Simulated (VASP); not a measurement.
# Ti (P6_3/mmc) in VASP: elastic constants with PBEsol

Aim: the elastic constants of Ti with PBEsol.

Everything below comes from runs of VASP 6.6.1. Logs are shortened: lines on timing, memory, paths and dates and some standing lists are left out, and cuts for length are marked.

### Step 1. The cell of the first run

Symmetry: P6_3/mmc, No. 194, hexagonal system. Conventional cell: a = 2.720 Å, b = 2.720 Å, c = 4.342 Å, α = 90.00°, β = 90.00°, γ = 120.00°. Ti (site symmetry -6m2) has 12 Ti at 2.68 to 2.72 Å within 3.5 Å.

### Step 2. Elastic constants, PBEsol

INCAR

```
SYSTEM = Ti
  PREC = Accurate
  ENCUT = 600
  EDIFF = 1E-8
  ISMEAR = -1
  SIGMA = 0.08
  LREAL = .False.
  LASPH = .True.
  NELM = 100
  ALGO = Normal
  ISIF = 3
  LWAVE = .False.
  LCHARG = .False.
  GGA = PS
  IBRION = 6
  NFREE = 2
  POTIM = 0.015
  NSW = 1
```

KPOINTS

```
Automatic mesh
0
Gamma
  18 18 10
  0 0 0
```

POSCAR

```
Ti
1.0
    2.7201976439      0.0000000000      0.0000000000
   -1.3600988219      2.3557602629      0.0000000000
    0.0000000000      0.0000000000      4.3421073743
Ti
2
Direct
    0.3333333333      0.6666666667      0.2500000000
    0.6666666667      0.3333333333      0.7500000000
```

Potentials or basis: VASP PAW PBE potentials, release 64 (Ti_sv).

Command:

```sh
> cat potpaw_PBE.64/Ti_sv/POTCAR > POTCAR
> mpirun -np 1 vasp_std > vasp.out
```

OUTCAR:

```text
SYSTEM = Ti
   PREC = Accurate
   ENCUT = 600
   EDIFF = 1E-8
   ISMEAR = -1
   LREAL = .False.
   LASPH = .True.
   NELM = 100
   ISIF = 3
   GGA = PS
   IBRION = 6
   NFREE = 2
   POTIM = 0.015
   NSW = 1

 ion  position               nearest neighbor table
   1  0.333  0.667  0.250-   2 2.68   2 2.68   2 2.68   2 2.68   2 2.68   2 2.68
   2  0.667  0.333  0.750-   1 2.68   1 2.68   1 2.68   1 2.68   1 2.68   1 2.68

  LATTYP: Found a hexagonal cell.
 ALAT       =     2.7201976439
 C/A-ratio  =     1.5962470168

  Lattice vectors:

 A1 = (   2.7201976439,   0.0000000000,   0.0000000000)
 A2 = (  -1.3600988219,   2.3557602629,   0.0000000000)
 A3 = (   0.0000000000,   0.0000000000,   4.3421073743)

Analysis of symmetry for initial positions (statically):
=====================================================================
 Subroutine PRICEL returns:
 Original cell was already a primitive cell.

 Routine SETGRP: Setting up the symmetry group for a
 hexagonal supercell.

 Subroutine GETGRP returns: Found 24 space group operations
 (whereof 12 operations were pure point group operations)
 out of a pool of 24 trial point group operations.

The static configuration has the point symmetry D_3d.
 The point group associated with its full space group is D_6h.

Analysis of symmetry for dynamics (positions and initial velocities):
=====================================================================
 Subroutine PRICEL returns:
 Original cell was already a primitive cell.

 Routine SETGRP: Setting up the symmetry group for a
 hexagonal supercell.

 Subroutine GETGRP returns: Found 24 space group operations
 (whereof 12 operations were pure point group operations)
 out of a pool of 24 trial point group operations.

The dynamic configuration has the point symmetry D_3d.
 The point group associated with its full space group is D_6h.

 Subroutine INISYM returns: Found 24 space group operations
 (whereof 12 operations are pure point group operations),
 and found     1 'primitive' translations

----------------------------------------------------------------------------------------

                                     Primitive cell

  volume of cell :      27.8248

  direct lattice vectors                    reciprocal lattice vectors
     2.720197644  0.000000000  0.000000000     0.367620346  0.212245706  0.000000000
    -1.360098822  2.355760263  0.000000000     0.000000000  0.424491412  0.000000000
     0.000000000  0.000000000  4.342107374     0.000000000  0.000000000  0.230302918

  length of vectors
     2.720197644  2.720197644  4.342107374     0.424491412  0.424491412  0.230302918

  position of ions in fractional coordinates (direct lattice)
     0.333333333  0.666666667  0.250000000
     0.666666667  0.333333333  0.750000000

  ion indices of the primitive-cell ions
   primitive index   ion index
                 1           1
                 2           2

----------------------------------------------------------------------------------------

 KPOINTS: Automatic mesh
[... 108 lines left out ...]

 number of electron      24.0000009 magnetization

 Free energy of the ion-electron system (eV)
  ---------------------------------------------------
  ext. energy  EPLUGINS =         0.00000000
  ---------------------------------------------------
  free energy    TOTEN  =       -16.25267636 eV

  energy without entropy =      -16.21205732  energy(sigma->0) =      -16.23236684

------------------------ aborting loop because EDIFF is reached ----------------------------------------

  FORCE on cell =-STRESS in cart. coord.  units (eV):
  Direction    XX          YY          ZZ          XY          YZ          ZX
  --------------------------------------------------------------------------------------
  -------------------------------------------------------------------------------------
  Total        5.0757820      5.0757820      5.0767014      0.0000000      0.0000000     -0.0000000
  in kB      292.2681085    292.2681085    292.3210495      0.0000000      0.0000000     -0.0000000
  external PRESSURE =     292.2857555 kB  Pullay stress =       0.0000000 kB
[... 89 lines left out ...]
  FREE ENERGIE OF THE ION-ELECTRON SYSTEM (eV)
  ---------------------------------------------------
  free  energy   TOTEN  =       -16.1705406516 eV

  energy  without entropy=      -16.1298610355  energy(sigma->0) =      -16.15020084

[... ionic steps 4 to 14 ...]

--------------------------------------- Ionic step       15  -------------------------------------------

 number of electron      24.0000008 magnetization

------------------------ aborting loop because EDIFF is reached ----------------------------------------
[... 67 lines left out ...]
--------------------------------------- Ionic step       17  -------------------------------------------

 number of electron      24.0000007 magnetization

 Free energy of the ion-electron system (eV)
  ---------------------------------------------------
  ext. energy  EPLUGINS =         0.00000000
  ---------------------------------------------------
  free energy    TOTEN  =       -16.25173889 eV

  energy without entropy =      -16.21121343  energy(sigma->0) =      -16.23147616

 E-fermi :  10.7479     XC(G=0): -12.7390

 val. band max:       10.7404449427   @ k =  -0.0000   0.1111   0.2000
 cond. band min:      10.7503527487   @ k =   0.2778   0.2222   0.5000
 fundamental gap:      0.0099078060
 Fermi energy:        10.7478624576

 k-point     1 :       0.0000    0.0000    0.0000
  band No.  band energies     occupation
      1     -45.5598      2.00000
      2     -45.2359      2.00000
      3     -22.5596      2.00000
      4     -21.3080      2.00000
      5     -21.3080      2.00000
      6     -21.1461      2.00000
[... 433 lines left out ...]
      3     -22.2498      2.00000
      4     -22.0109      2.00000
      5     -21.9346      2.00000
      6     -21.6524      2.00000
[... 8 lines left out ...]
     15      12.2367      0.00000
     16      14.8232      0.00000

 [... further k-points ...]

------------------------ aborting loop because EDIFF is reached ----------------------------------------

  FORCE on cell =-STRESS in cart. coord.  units (eV):
  Direction    XX          YY          ZZ          XY          YZ          ZX
  --------------------------------------------------------------------------------------
  -------------------------------------------------------------------------------------
  Total        5.0776920      5.0776920      5.0810444      0.0000000     -0.0000000      0.0000000
  in kB      292.3780918    292.3780918    292.5711264      0.0000000     -0.0000000      0.0000000
  external PRESSURE =     292.4424366 kB  Pullay stress =       0.0000000 kB
[... 17 lines left out ...]
  FREE ENERGIE OF THE ION-ELECTRON SYSTEM (eV)
  ---------------------------------------------------
  free  energy   TOTEN  =       -16.2517388949 eV

  energy  without entropy=      -16.2112134304  energy(sigma->0) =      -16.23147616

 INTERNAL STRAIN TENSORS FROM STRAINED CELLS
 ============================================

 INTERNAL STRAIN TENSOR FOR ION    1 for displacements in x,y,z  (eV/Angst):
          X           Y           Z          XY          YZ          ZX
  --------------------------------------------------------------------------------
  x    -0.00000     0.00000     0.00000    -2.70050    -0.00000    -0.00000
  y    -2.70722     2.70350     0.00000    -0.00020    -0.00002    -0.00005
  z     0.00000    -0.00000     0.00000    -0.00000    -0.00034     0.00000

 INTERNAL STRAIN TENSORS FROM DISPLACED ATOMS
 ============================================

 INTERNAL STRAIN TENSOR FOR ION    1 for displacements in x,y,z  (eV/Angst):
          X           Y           Z          XY          YZ          ZX
  --------------------------------------------------------------------------------
  x    -0.00000     0.00000     0.00000    -2.70512     0.00000     0.00000
  y    -2.70512     2.70512     0.00000     0.00000     0.00000     0.00000
  z    -0.00000    -0.00000    -0.00000    -0.00000     0.00000    -0.00000

 INTERNAL STRAIN TENSOR FOR ION    2 for displacements in x,y,z  (eV/Angst):
          X           Y           Z          XY          YZ          ZX
  --------------------------------------------------------------------------------
  x     0.00000    -0.00000     0.00000     2.70512     0.00000     0.00000
  y     2.70512    -2.70512     0.00000    -0.00000     0.00000     0.00000
  z     0.00000     0.00000     0.00000     0.00000     0.00000     0.00000

 Eigenvectors and eigenvalues of the dynamical matrix
 ----------------------------------------------------

   1 f  =    9.230283 THz    57.995581 2PiTHz  307.889112 cm-1    38.173368 meV
             X         Y         Z           dx          dy          dz
     -0.000000  1.570507  1.085527     0.000000    0.000000   -0.707107
      1.360099  0.785253  3.256581    -0.000000    0.000000    0.707107
[... 21 lines left out ...]
   6 f  =    0.000000 THz     0.000000 2PiTHz    0.000000 cm-1     0.000000 meV
             X         Y         Z           dx          dy          dz
     -0.000000  1.570507  1.085527    -0.000000   -0.000000    0.707107
      1.360099  0.785253  3.256581     0.000000    0.000000    0.707107

--------------------------------------------------------------------------------------------------------

 ELASTIC MODULI CONTR FROM IONIC RELAXATION (kBar)
 Direction    XX          YY          ZZ          XY          YZ          ZX
 --------------------------------------------------------------------------------
 XX        -653.6640    653.6640      0.0000     -0.0000      0.0000      0.0000
 YY         653.6640   -653.6640     -0.0000     -0.0000      0.0000     -0.0000
 ZZ           0.0000     -0.0000     -0.0000      0.0000      0.0000     -0.0000
 XY          -0.0000     -0.0000      0.0000   -653.6640      0.0000      0.0000
 YZ           0.0000      0.0000      0.0000      0.0000      0.0000      0.0000
 ZX           0.0000     -0.0000     -0.0000      0.0000      0.0000     -0.0000
 --------------------------------------------------------------------------------

 TOTAL ELASTIC MODULI (kBar)
 Direction    XX          YY          ZZ          XY          YZ          ZX
 --------------------------------------------------------------------------------
 XX        2060.6282   1799.3916   1369.6741      0.0000      0.0000      0.0000
 YY        1799.3916   2060.6282   1369.6741      0.0000     -0.0000      0.0000
 ZZ        1369.6741   1369.6741   2837.0341      0.0000      0.0000     -0.0000
 XY           0.0000      0.0000      0.0000    130.6183      0.0000      0.0000
 YZ           0.0000     -0.0000      0.0000      0.0000    284.9622      0.0000
 ZX           0.0000      0.0000     -0.0000      0.0000      0.0000    284.9622
 --------------------------------------------------------------------------------
```

Wall time 1.6 h (1 thread of Oxide Virtual Turin-like, shared host); peak memory 0.83 GiB.

What came out:

* Voigt bulk modulus: 207 GPa
* Highest phonon frequency at Γ: 308 cm⁻¹

Phonon frequencies in cm⁻¹ (negative: imaginary):
| q point | frequencies |
| --- | --- |
| (0.000, 0.000, 0.000) | 0 0 0 86 86 308 |

Elastic tensor in Voigt notation (GPa, in the Cartesian axes of the cell as first typed):
```
235 209 166   0   0   0
209 235 166   0   0   0
166 166 313   0   0   0
  0   0   0  28   0   0
  0   0   0   0  28   0
  0   0   0   0   0  13
```

Clamped-ion elastic tensor (GPa):
```
301 144 166   0   0   0
144 301 166   0   0   0
166 166 313   0   0   0
  0   0   0  28   0   0
  0   0   0   0  28   0
  0   0   0   0   0  78
```

Pressure term: the cell is under a pressure of 29.2 GPa, the mean of the first three numbers on OUTCAR's first "in kB" line. By convention, VASP's IBRION = 6 tables give the curvature of the energy in logarithmic strain, while the moduli and stability follow from the slopes of stress against strain. In a stressed cell the two differ by the pressure in the nine constants of the upper-left block (C11, C12, …, C33). So 29.2 GPa was added to those nine, and the others, such as C44, are unchanged. That makes C11 235 GPa in place of 206, and the Voigt bulk modulus 207 GPa in place of 178. The table in the OUTCAR excerpt is as VASP printed it.

Caveat: the cell is under stress, which shifts elastic constants; the PAW data sets were made with another functional, which shifts forces and pressure a little.
